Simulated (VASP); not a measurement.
# InSb (F-43m) in VASP: further runs

InSb is run at these levels: r2SCAN, PBEsol; tasks: single point.

All numbers are computed with VASP 6.6.1; they aren't measurements. Logs are shortened: lines on timing, memory, paths and dates and some standing lists are left out, and cuts for length are marked.

**Experimental background.**

From “Electronic Structure and Epitaxy of CdTe Shells on InSb Nanowires”, 2021, arxiv:2111.05126, for a bulk crystal of InSb: band gap 0.24 eV.

The runs below are set against these values where they give the same quantity.

### Step 1. The cell of the first run

It takes space group F-43m (No. 216, cubic). Conventional cell: a = 6.521 Å, b = 6.521 Å, c = 6.521 Å, α = 90.00°, β = 90.00°, γ = 90.00°. Within 3.7 Å of In (site symmetry -43m) lie 4 Sb at 2.82 Å. Within 3.7 Å of Sb (site symmetry -43m) lie 4 In at 2.82 Å.

### Step 2. Single point, r2SCAN

POSCAR

```
InSb
1.0
    0.0000000000      3.2604904160      3.2604904160
    3.2604904160      0.0000000000      3.2604904160
    3.2604904160      3.2604904160      0.0000000000
In Sb
1 1
Direct
    1.0000000000      0.0000000000      0.0000000000
    0.2500000000      0.2500000000      0.2500000000
```

INCAR.step1

```
ALGO = Normal
EDIFF = 1E-5
ENCUT = 550
GGA = PE
GGA_COMPAT = False
ISMEAR = 0
LASPH = True
LCHARG = False
LREAL = False
LWAVE = True
NBANDS = 16
NELM = 120
PREC = Accurate
SIGMA = 0.1
```

INCAR.step2

```
ALGO = Normal
EDIFF = 1E-6
ENCUT = 550
GGA_COMPAT = False
ISIF = 2
ISMEAR = 0
ISTART = 1
LASPH = True
LCHARG = True
LELF = True
LMIXTAU = True
LREAL = False
LVHAR = True
LWAVE = False
METAGGA = R2SCAN
NBANDS = 16
NELM = 120
PREC = Accurate
SIGMA = 0.1
```

KPOINTS

```
k-points
0
Gamma
  8 8 8
```

Potentials or basis: VASP PAW PBE potentials, release 64 (In_d, Sb).

Started as:

```bash
$ cat potpaw_PBE.64/In_d/POTCAR potpaw_PBE.64/Sb/POTCAR > POTCAR
$ cp INCAR.step1 INCAR
$ mpirun -np 1 vasp_std > vasp.out
$ cp INCAR.step2 INCAR
$ mpirun -np 1 vasp_std > vasp.out
```

OUTCAR:

```text
EDIFF = 1E-6
   ENCUT = 550
   ISIF = 2
   ISMEAR = 0
   ISTART = 1
   LASPH = True
   LREAL = False
   METAGGA = R2SCAN
   NELM = 120
   PREC = Accurate

 ion  position               nearest neighbor table
   1  0.000  0.000  0.000-   2 2.82   2 2.82   2 2.82   2 2.82
   2  0.250  0.250  0.250-   1 2.82   1 2.82   1 2.82   1 2.82

  LATTYP: Found a face centered cubic cell.
 ALAT       =     6.5209808320

  Lattice vectors:

 A1 = (   0.0000000000,   3.2604904160,   3.2604904160)
 A2 = (   3.2604904160,   0.0000000000,   3.2604904160)
 A3 = (   3.2604904160,   3.2604904160,   0.0000000000)

Analysis of symmetry for initial positions (statically):
=====================================================================
 Subroutine PRICEL returns:
 Original cell was already a primitive cell.

 Routine SETGRP: Setting up the symmetry group for a
 face centered cubic supercell.

 Subroutine GETGRP returns: Found 24 space group operations
 (whereof 24 operations were pure point group operations)
 out of a pool of 48 trial point group operations.

The static configuration has the point symmetry T_d .

Analysis of symmetry for dynamics (positions and initial velocities):
=====================================================================
 Subroutine PRICEL returns:
 Original cell was already a primitive cell.

 Routine SETGRP: Setting up the symmetry group for a
 face centered cubic supercell.

 Subroutine GETGRP returns: Found 24 space group operations
 (whereof 24 operations were pure point group operations)
 out of a pool of 48 trial point group operations.

The dynamic configuration has the point symmetry T_d .

 Subroutine INISYM returns: Found 24 space group operations
 (whereof 24 operations are pure point group operations),
 and found     1 'primitive' translations

----------------------------------------------------------------------------------------

                                     Primitive cell

  volume of cell :      69.3232

  direct lattice vectors                    reciprocal lattice vectors
     0.000000000  3.260490416  3.260490416    -0.153351164  0.153351164  0.153351164
     3.260490416  0.000000000  3.260490416     0.153351164 -0.153351164  0.153351164
     3.260490416  3.260490416  0.000000000     0.153351164  0.153351164 -0.153351164

  length of vectors
     4.611029766  4.611029766  4.611029766     0.265612007  0.265612007  0.265612007

  position of ions in fractional coordinates (direct lattice)
     0.000000000  0.000000000  0.000000000
     0.250000000  0.250000000  0.250000000

  ion indices of the primitive-cell ions
   primitive index   ion index
                 1           1
                 2           2

----------------------------------------------------------------------------------------

 KPOINTS: k-points

Automatic generation of k-mesh.
 Grid dimensions read from file:
 generate k-points for:    8    8    8

 Generating k-lattice:

  Cartesian coordinates                     Fractional coordinates (reciprocal lattice)
    -0.019168895  0.019168895  0.019168895     0.125000000  0.000000000  0.000000000
     0.019168895 -0.019168895  0.019168895     0.000000000  0.125000000  0.000000000
     0.019168895  0.019168895 -0.019168895     0.000000000  0.000000000  0.125000000

  Length of vectors
     0.033201501  0.033201501  0.033201501

  Shift w.r.t. Gamma in fractional coordinates (k-lattice)
     0.000000000  0.000000000  0.000000000

 Subroutine IBZKPT returns following result:
 ===========================================

 Found     29 irreducible k-points:

 Following reciprocal coordinates:
            Coordinates               Weight
  0.000000  0.000000  0.000000      1.000000
  0.125000  0.000000  0.000000      8.000000
  0.250000  0.000000  0.000000      8.000000
  0.375000  0.000000  0.000000      8.000000
  0.500000  0.000000  0.000000      4.000000
  0.125000  0.125000  0.000000      6.000000
[... 16 lines left out ...]
  0.500000  0.250000  0.125000     48.000000
 -0.375000  0.250000  0.125000     24.000000
 [... further k-points ...]
   k-points           NKPTS =     29   k-points in BZ     NKDIM =     29   number of bands    NBANDS=     16
   number of dos      NEDOS =    301   number of ions     NIONS =      2
   total plane-waves  NPLWV =  46656
   dimension x,y,z NGX =    36 NGY =   36 NGZ =   36
   dimension x,y,z NGXF=    72 NGYF=   72 NGZF=   72
   ions per type =               1   1
   NGX,Y,Z   is equivalent  to a cutoff of  12.98, 12.98, 12.98 a.u.
   NGXF,Y,Z  is equivalent  to a cutoff of  25.96, 25.96, 25.96 a.u.
 SYSTEM =  unknown system
   PREC   = accura    normal or accurate (medium, high low for compatibility)
   ISTART =      1    job   : 0-new  1-cont  2-samecut
   ICHARG =      0    charge: 1-file 2-atom 10-const
   ISPIN  =      1    spin polarized calculation?
   LNONCOLLINEAR =      F non collinear calculations
   LSORBIT =      F    spin-orbit coupling
   LASPH  =      T    aspherical Exc in radial PAW
   ENCUT  =  550.0 eV  40.42 Ry    6.36 a.u.   8.82  8.82  8.82*2*pi/ulx,y,z
   NELM   =    120;   NELMIN=  2; NELMDL=  0     # of ELM steps
   EDIFF  = 0.1E-05   stopping-criterion for ELM
   LREAL  =      F    real-space projection
   EDIFFG = 0.1E-04   stopping-criterion for IOM
   NSW    =      0    number of steps for IOM
   IBRION =     -1    ionic relax: 0-MD 1-quasi-New 2-CG
   NFREE  =      0    steps in history (QN), initial steepest desc. (CG)
   ISIF   =      2    stress and relaxation
   ISYM   =      2    0-nonsym 1-usesym 2-fastsym
   POTIM  = 0.5000    time-step for ionic-motion
   TEBEG  =    0.0;   TEEND  =   0.0 temperature during run
   PSTRESS=    0.0 pullay stress
   NELECT =      18.0000    total number of electrons
   NUPDOWN=      -1.0000    fix difference up-down
   EMIN   =  10.00;   EMAX   =-10.00  energy-range for DOS
   EFERMI =   0.00;   METHOD = LEGACY
   ISMEAR =     0;   SIGMA  =   0.10  broadening in eV -4-tet -1-fermi 0-gaus
   EFERMI_NEDOS =   21; number of points for ismear=-14 and -15
   IALGO  =     38    algorithm
   IMIX   =      4    mixing-type and parameters
     AMIX     =   0.40;   BMIX     =  1.00
     AMIX_MAG =   1.60;   BMIX_MAG =  1.00
  volume/ion in A,a.u.               =      34.66       233.91
  Fermi-wavevector in a.u.,A,eV,Ry     =   1.044414  1.973657 14.841247  1.090801
  Thomas-Fermi vector in A             =   2.179166
   LORBIT       =      0    0 simple, 1 ext, 2 COOP (PROOUT), +10 PAW based schemes
   METAGGA = R2SCAN    functional components
   LHFCALC =     F    Hartree Fock is set to
   AEXX    =    0.0000 exact exchange contribution
   IVDW    =     0    specifies the selected vdW correction
   LEPSILON=     F    determine dielectric tensor
   LRPA    =     F    only Hartree local field effects (RPA)
 non-spin polarized calculation
 Gauss-broadening in eV      SIGMA  =   0.10
  energy-cutoff  :      550.00
  volume of cell :       69.32
 maximum number of plane-waves:      2085
   NGX = 17   NGY = 17   NGZ = 17

 number of electron      17.9999994 magnetization

 Free energy of the ion-electron system (eV)
  ---------------------------------------------------
  ext. energy  EPLUGINS =         0.00000000
  ---------------------------------------------------
  free energy    TOTEN  =       -48.76218580 eV

  energy without entropy =      -48.76193287  energy(sigma->0) =      -48.76205933

 E-fermi :   4.8052     XC(G=0):  -9.1553

 val. band max:        4.7175713945   @ k =   0.0000   0.0000   0.0000
 cond. band min:       4.8376043980   @ k =   0.0000   0.0000   0.0000
 fundamental gap:      0.1200330035
 Fermi energy:         4.8051795933

 k-point     1 :       0.0000    0.0000    0.0000
  band No.  band energies     occupation
      1     -10.3381      2.00000
      2     -10.3381      2.00000
      3     -10.3381      2.00000
      4     -10.2420      2.00000
      5     -10.2420      2.00000
      6      -6.2774      2.00000
[... 8 lines left out ...]
     15      13.3810      0.00000
     16      13.3810      0.00000

 k-point     2 :       0.1250    0.0000    0.0000
  band No.  band energies     occupation
      1     -10.3451      2.00000
      2     -10.3347      2.00000
      3     -10.3347      2.00000
      4     -10.2421      2.00000
      5     -10.2421      2.00000
      6      -6.1316      2.00000
[... 8 lines left out ...]
     15      12.6218      0.00000
     16      12.6218      0.00000

 k-point     3 :       0.2500    0.0000    0.0000
  band No.  band energies     occupation
      1     -10.3620      2.00000
      2     -10.3272      2.00000
      3     -10.3272      2.00000
      4     -10.2421      2.00000
      5     -10.2421      2.00000
      6      -5.7232      2.00000
[... 8 lines left out ...]
     15      12.4156      0.00000
     16      12.4156      0.00000

 k-point     4 :       0.3750    0.0000    0.0000
  band No.  band energies     occupation
      1     -10.3785      2.00000
      2     -10.3206      2.00000
      3     -10.3206      2.00000
      4     -10.2411      2.00000
      5     -10.2411      2.00000
      6      -5.1802      2.00000
[... 8 lines left out ...]
     15      13.2659      0.00000
     16      13.2659      0.00000

 k-point     5 :       0.5000    0.0000    0.0000
  band No.  band energies     occupation
      1     -10.3853      2.00000
      2     -10.3182      2.00000
      3     -10.3182      2.00000
      4     -10.2404      2.00000
      5     -10.2404      2.00000
      6      -4.8776      2.00000
[... 8 lines left out ...]
     15      14.4115      0.00000
     16      14.4115      0.00000

 k-point     6 :       0.1250    0.1250    0.0000
  band No.  band energies     occupation
      1     -10.3511      2.00000
      2     -10.3316      2.00000
      3     -10.3316      2.00000
      4     -10.2441      2.00000
      5     -10.2405      2.00000
      6      -6.0826      2.00000
[... 8 lines left out ...]
     15      11.9646      0.00000
     16      13.5468      0.00000

 k-point     7 :       0.2500    0.1250    0.0000
  band No.  band energies     occupation
      1     -10.3655      2.00000
      2     -10.3252      2.00000
      3     -10.3240      2.00000
      4     -10.2460      2.00000
      5     -10.2394      2.00000
      6      -5.7588      2.00000
[... 8 lines left out ...]
     15      12.9461      0.00000
     16      13.3190      0.00000

 k-point     8 :       0.3750    0.1250    0.0000
  band No.  band energies     occupation
      1     -10.3804      2.00000
      2     -10.3193      2.00000
      3     -10.3170      2.00000
      4     -10.2458      2.00000
      5     -10.2388      2.00000
      6      -5.2445      2.00000
[... 8 lines left out ...]
     15      13.1768      0.00000
     16      13.8786      0.00000

 k-point     9 :       0.5000    0.1250    0.0000
  band No.  band energies     occupation
      1     -10.3887      2.00000
      2     -10.3159      2.00000
      3     -10.3142      2.00000
      4     -10.2435      2.00000
      5     -10.2396      2.00000
      6      -4.8125      2.00000
[... 8 lines left out ...]
     15      14.1430      0.00000
     16      14.4529      0.00000
[... 172 lines left out ...]
 k-point    19 :       0.5000    0.3750    0.0000
  band No.  band energies     occupation
      1     -10.4129      2.00000
      2     -10.2977      2.00000
      3     -10.2963      2.00000
      4     -10.2580      2.00000
      5     -10.2340      2.00000
      6      -4.3817      2.00000
[... 8 lines left out ...]
     15      14.9732      0.00000
     16      15.4672      0.00000

 k-point    20 :      -0.3750    0.3750    0.0000
  band No.  band energies     occupation
      1     -10.4075      2.00000
      2     -10.3027      2.00000
      3     -10.2992      2.00000
      4     -10.2532      2.00000
      5     -10.2372      2.00000
      6      -4.2923      2.00000
[... 8 lines left out ...]
     15      13.5848      0.00000
     16      16.5651      0.00000

 k-point    21 :       0.5000    0.5000    0.0000
  band No.  band energies     occupation
      1     -10.4188      2.00000
      2     -10.2930      2.00000
      3     -10.2930      2.00000
      4     -10.2610      2.00000
      5     -10.2324      2.00000
      6      -4.2521      2.00000
[... 8 lines left out ...]
     15      15.4043      0.00000
     16      15.8014      0.00000

 k-point    22 :       0.3750    0.2500    0.1250
  band No.  band energies     occupation
      1     -10.3799      2.00000
      2     -10.3185      2.00000
      3     -10.3158      2.00000
      4     -10.2481      2.00000
      5     -10.2384      2.00000
      6      -5.3741      2.00000
[... 8 lines left out ...]
     15      13.8155      0.00000
     16      14.0500      0.00000

 k-point    23 :       0.5000    0.2500    0.1250
  band No.  band energies     occupation
      1     -10.3912      2.00000
      2     -10.3139      2.00000
      3     -10.3094      2.00000
      4     -10.2476      2.00000
      5     -10.2389      2.00000
      6      -4.8689      2.00000
[... 8 lines left out ...]
     15      13.7321      0.00000
     16      14.7127      0.00000

 k-point    24 :      -0.3750    0.2500    0.1250
  band No.  band energies     occupation
      1     -10.3954      2.00000
      2     -10.3126      2.00000
      3     -10.3069      2.00000
      4     -10.2461      2.00000
      5     -10.2401      2.00000
      6      -4.5920      2.00000
[... 8 lines left out ...]
     15      14.2142      0.00000
     16      14.7034      0.00000

 [... further k-points ...]

------------------------ aborting loop because EDIFF is reached ----------------------------------------

  FORCE on cell =-STRESS in cart. coord.  units (eV):
  Direction    XX          YY          ZZ          XY          YZ          ZX
  --------------------------------------------------------------------------------------
  -------------------------------------------------------------------------------------
  Total        0.3072832      0.3072832      0.3072832      0.0000000      0.0000000      0.0000000
  in kB        7.1018364      7.1018364      7.1018364      0.0000000      0.0000000      0.0000000
  external PRESSURE =       7.1018364 kB  Pullay stress =       0.0000000 kB

 VOLUME and BASIS-vectors are now :
 -----------------------------------------------------------------------------
  energy-cutoff  :      550.00
  volume of cell :       69.32
      direct lattice vectors                 reciprocal lattice vectors
     0.000000000  3.260490416  3.260490416    -0.153351164  0.153351164  0.153351164
     3.260490416  0.000000000  3.260490416     0.153351164 -0.153351164  0.153351164
     3.260490416  3.260490416  0.000000000     0.153351164  0.153351164 -0.153351164

 POSITION                                       TOTAL-FORCE (eV/Angst)
 -----------------------------------------------------------------------------------
      0.00000      0.00000      0.00000         0.000000      0.000000      0.000000
      1.63025      1.63025      1.63025        -0.000000     -0.000000     -0.000000
 -----------------------------------------------------------------------------------
    total drift:                                0.000000      0.000000      0.000000

  FREE ENERGIE OF THE ION-ELECTRON SYSTEM (eV)
  ---------------------------------------------------
  free  energy   TOTEN  =       -48.7621858025 eV

  energy  without entropy=      -48.7619328666  energy(sigma->0) =      -48.76205933
```

Run time: 2 min. Hardware: 1 thread of Intel Xeon 8481C, shared host; peak memory 0.23 GiB.

What came out:

```yaml
Free_energy: -48.7622 eV
Pressure: 0.7 GPa
Band_gap_on_the_k_mesh: 0.12 eV
```

Caveat: semilocal functionals underestimate gaps, and a narrow one can read as zero; the PAW data sets were made with another functional, which shifts forces and pressure a little; spin-orbit coupling is left out, which moves the levels of the heavy elements.

### Step 3. Single point, PBEsol, non-collinear spin, zero start, spin-orbit coupling

This run uses another cell than the first one, of 33.98 Å³/atom.

INCAR

```
SYSTEM = InSb
PREC = Accurate
ENCUT = 500
EDIFF = 1E-6
ISMEAR = 0
SIGMA = 0.1
LREAL = .False.
LASPH = .True.
NELM = 200
ALGO = Normal
ISIF = 2
LWAVE = .False.
LCHARG = .False.
LNONCOLLINEAR = .True.
MAGMOM = 0 0 0 0 0 0
LORBIT = 11
LSORBIT = .True.
GGA_COMPAT = .False.
LORBMOM = .True.
GGA = PS
NBANDS = 30
```

KPOINTS

```
Automatic mesh
0
Gamma
  8 8 8
  0 0 0
```

POSCAR

```
InSb
1.0
    0.0000000000      3.2391000000      3.2391000000
    3.2391000000      0.0000000000      3.2391000000
    3.2391000000      3.2391000000      0.0000000000
In Sb
1 1
Direct
    0.0000000000      0.0000000000      0.0000000000
    0.2500000000      0.2500000000      0.2500000000
```

Potentials or basis: VASP PAW PBE potentials, release 64 (In_d, Sb).

Started as:

```bash
$ cat potpaw_PBE.64/In_d/POTCAR potpaw_PBE.64/Sb/POTCAR > POTCAR
$ mpirun -np 1 vasp_ncl > vasp.out
```

It took 3.3 min on 1 thread of Intel Xeon 8481C, shared host; peak memory 0.45 GiB.

Results (log left out):

| Item | Value |
| --- | --- |
| Free energy | -7.7944 eV |
| Pressure | 0.9 GPa |
| Net moment | 0.00 μB per cell |
| Valence electrons inside the program's atomic spheres | In 11.46; Sb 2.49 |

Moments on the atoms (μB; x, y, z):
```
In  0.00 0.00 0.00
Sb  0.00 0.00 0.00
```

Caveat: the PAW data sets were made with another functional, which shifts forces and pressure a little.

### Step 4. Against experiment

Step 2. Against the measured gap of InSb, 0.24 eV (quoted in “Electronic Structure and Epitaxy of CdTe Shells on InSb Nanowires”, 2021, arxiv:2111.05126), the calculated 0.12 eV is off by -0.12 eV. Spin-orbit coupling on In, Sb is left out. The value is that of r2SCAN, without temperature or zero-point motion.
